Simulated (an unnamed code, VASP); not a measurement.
# Two plane-wave programs on WC

Contents of INCAR:

```
SYSTEM = WC
ALGO = Normal ; EDIFF = 1E-7
EDIFFG = -0.001 ; ENCUT = 600
GGA = CA ; IBRION = 2
ISIF = 3 ; ISMEAR = -1
LASPH = .TRUE. ; LCHARG = .FALSE.
LREAL = .FALSE. ; LWAVE = .FALSE.
NELM = 100 ; NSW = 80
PREC = Accurate ; SIGMA = 0.15
```

KPOINTS

```
k-points
0
G
  15 15 12
  0 0 0
```

Contents of POSCAR:

```
WC
1.0
    2.8842496713      0.0000000000      0.0000000000
   -1.4421248357      2.4978334862      0.0000000000
    0.0000000000      0.0000000000      2.8119798401
W C
1 1
Direct
    0.0000000000      0.0000000000      0.0000000000
    0.6666666667      0.3333333333      0.5000000000
```

Input for the unnamed code:

```yaml
crystal:
  lattice:
    - [2.8842496713, 0.0, 0.0]
    - [-1.4421248357, 2.4978334862, 0.0]
    - [0.0, 0.0, 2.8119798401]
  atoms:
    - { symbol: W, position: [0.0, 0.0, 0.0] }
    - { symbol: C, position: [0.6666666667, 0.3333333333, 0.5] }
basis:
  ecutwfc: 600.0
kpoints:
  mp_grid: { grid: [15, 15, 12] }
hamiltonian:
  xc: lda
  pseudopotentials: { kind: paw, paw: { folder: soft_1 } }
scf:
  occupations: { method: fermi_dirac, width: 0.15 }
output:
  forces: true
  stress: true
  eigenvalues: true
relax:
  adjacent_minimum: "off"
  f_tol: 0.001
  max_steps: 60
  cell: { stress_tol: 0.01 }
```

Alike in both runs: task relaxation of cell and atoms; functional LDA; k mesh 15 × 15 × 12; occupations fermi-dirac, width 0.15 eV; no spin polarisation.

|  | VASP | unnamed code |
| --- | --- | --- |
| version | VASP 6.6.1 | unnamed code |
| potentials or method | VASP PAW LDA potentials, release 64 (W_sv, C) | scalar-relativistic, plane waves, PAW |
| plane-wave cutoff (eV) | 600 | 600 |
| valence electrons in the cell | 18 | 18 |

```tsv
	VASP	unnamed code	unnamed code less VASP
gap on the k mesh at the Fermi level, each at its own relaxed structure (eV)	none	none	-
relaxed volume (Å³/atom)	10.19	10.13	-0.059
relaxed length of the cell vector where the two differ most in proportion (Å)	2.817	2.811	-0.0056
```

The unnamed code warns that its potentials were made for another functional, while VASP's fit it. LDA's correlation is that of Perdew and Zunger in VASP and of Perdew and Wang (1992) in the unnamed code. A gap of «none» marks a metal or a gap that the smearing closes.

Spin-orbit coupling is off throughout.

Cost of the runs:

|  | unnamed code | VASP |
| --- | --- | --- |
| wall time | 13 s | not given |
| run on | 4 threads | 1 core |
| processor | Intel Xeon Platinum 8259CL (Skylake/Cascade Lake) | Intel Xeon 8259CL |
| launch command | `dft run input.yaml --threads 4 --pin off --max-ram 10240MiB --backend cpu --events-out ev --progress --plain --runs-dir out` | `mpirun -np 1 vasp_std > vasp.out` |

Each run was timed once on a host shared with other jobs, which can slow it. The unnamed code's time covers its whole relaxation, of 5 steps. The unnamed code was a development build. These times show the scale of the cost.
